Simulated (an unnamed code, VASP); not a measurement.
## Sr3CuH2 in VASP and in the unnamed code

INCAR

```
PREC = Accurate ; ENCUT = 600
EDIFF = 1E-6 ; ISMEAR = 0
SIGMA = 0.1 ; LREAL = F
LASPH = T ; NELM = 80
ALGO = Normal ; ISIF = 3
LWAVE = F ; LCHARG = F
GGA = PE ; IBRION = 2
NSW = 90 ; EDIFFG = -0.04
```

The input KPOINTS:

```
regular mesh
0
Gamma
  6 6 2
```

POSCAR

```
Sr3CuH2
1.0
    4.1739083300      0.0000000000      0.0000000000
   -2.0869541700      3.6147106500      0.0000000000
    0.0000000000      0.0000000000      8.2921089300
Sr Cu H
3 1 2
Direct
    0.3333333300      0.6666666700      0.5000000000
    0.6666666700      0.3333333300      0.0000000000
    0.6666666700      0.3333333300      0.5000000000
    0.3333333300      0.6666666700      0.0000000000
    0.0000000000      0.0000000000      0.2450700000
    0.0000000000      0.0000000000      0.7549300000
```

Input for the unnamed code:

```yaml
crystal:
  lattice:
    - [4.17390833, 0.0, 0.0]
    - [-2.08695417, 3.61471065, 0.0]
    - [0.0, 0.0, 8.29210893]
  atoms:
    - { symbol: Sr, position: [0.33333333, 0.66666667, 0.5] }
    - { symbol: Sr, position: [0.66666667, 0.33333333, 0.0] }
    - { symbol: Sr, position: [0.66666667, 0.33333333, 0.5] }
    - { symbol: Cu, position: [0.33333333, 0.66666667, 0.0] }
    - { symbol: H, position: [0.0, 0.0, 0.24507] }
    - { symbol: H, position: [0.0, 0.0, 0.75493] }
basis:
  ecutwfc: 420
kpoints:
  mp_grid: { grid: [6, 6, 2] }
hamiltonian:
  xc: pbe
scf:
  occupations: { method: gaussian, width: 0.1 }
  lower_state_search: "off"
output:
  forces: true
  stress: true
  eigenvalues: true
relax:
  adjacent_minimum: "off"
  f_tol: 0.04
  max_steps: 70
  cell: { stress_tol: 0.4 }
```

Change from the starting cell: species swapped into the Eu2Ge3Au type (P-6m2, No. 187).

Alike in both runs: task relaxation of cell and atoms; functional PBE; k mesh 6 × 6 × 2; occupations gaussian, width 0.1 eV; no spin polarisation.

|  | VASP | unnamed code |
| --- | --- | --- |
| version | VASP 6.6.1 | unnamed code |
| potentials or method | VASP PAW PBE potentials, release 64 (Sr_sv, Cu, H) | scalar-relativistic, plane waves, PAW |
| plane-wave cutoff (eV) | 600 | 420 |
| valence electrons in the cell | 43 | 51 |

|  | VASP | unnamed code | unnamed code less VASP |
| --- | --- | --- | --- |
| gap on the k mesh at the Fermi level, each at its own relaxed structure (eV) | none | none | - |
| relaxed volume (Å³/atom) | 29.99 | 29.57 | -0.417 |
| relaxed length of the cell vector where the two differ most in proportion (Å) | 7.047 | 7.000 | -0.0474 |

A gap of «none» marks a metal or a gap that the smearing closes. VASP's potentials hold 43 valence electrons a cell and the unnamed code's 51, so a difference there can come from the potentials and not from the codes.

The k mesh is coarse, so the values compare programs but aren't converged. Noted on VASP's run: the volume moved by over 15 %.

How long it took:

|  | VASP | unnamed code |
| --- | --- | --- |
| wall time | not given | 76 s |
| run on | 1 core | 1 thread |
| processor | Intel Xeon 6975P-C (Granite Rapids) | Arm Neoverse V2 |
| launch command | `mpirun -np 1 vasp_std > vasp.out` | `dft run input.yaml --threads 1 --pin off --max-ram 2560MiB --backend cpu --events-out ev --progress --plain --runs-dir out` |

Each time is that of a single run on a host shared with other jobs, which can slow it. The unnamed code's time covers its whole relaxation, of 12 steps. The unnamed code was a development build.
